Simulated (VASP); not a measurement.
Here is a VASP 6.6.1 calculation.

Contents of INCAR:

```
  ALGO = Normal
  EDIFF = 1E-6
  ENCUT = 500
  GGA = PE
  GGA_COMPAT = False
  ISIF = 2
  ISMEAR = -1
  LASPH = True
  LCHARG = False
  LREAL = False
  LWAVE = False
  NBANDS = 37
  NELM = 120
  PREC = Accurate
  SIGMA = 0.1
```

Contents of KPOINTS:

```
k-points
0
Gamma
  10 10 5
```

The input POSCAR:

```
ZrVB
1.0
    3.4698540000      0.0000000000      0.0000000000
    0.0000000000      3.4698540000      0.0000000000
    0.0000000000      0.0000000000      6.7725540000
V Zr B
2 2 2
Direct
    0.0000000000      0.0000000000      0.0000000000
    0.5000000000      0.5000000000      0.0000000000
    0.5000000000      0.0000000000      0.6400000000
    0.0000000000      0.5000000000      0.3600000000
    0.5000000000      0.0000000000      0.2550000000
    0.0000000000      0.5000000000      0.7450000000
```

Potentials or basis: VASP PAW PBE potentials, release 64 (V_sv, Zr_sv, B).

Run with:

```console
$ cat potpaw_PBE.64/V_sv/POTCAR potpaw_PBE.64/Zr_sv/POTCAR potpaw_PBE.64/B/POTCAR > POTCAR
$ mpirun -np 1 vasp_std > vasp.out
```

(1) What does it give for the pressure?

(2) What does it give for the band gap on the k mesh?

Answers

(1) 0.0 GPa.

(2) zero (bands 28 and 29 overlap by 1.19 eV).

Time and hardware: the PBE single point behind this (6 atoms in its input) took 4.3 min (wall time) on one MPI rank of Intel Xeon 8481C. The host was shared with other jobs, which can slow a run.
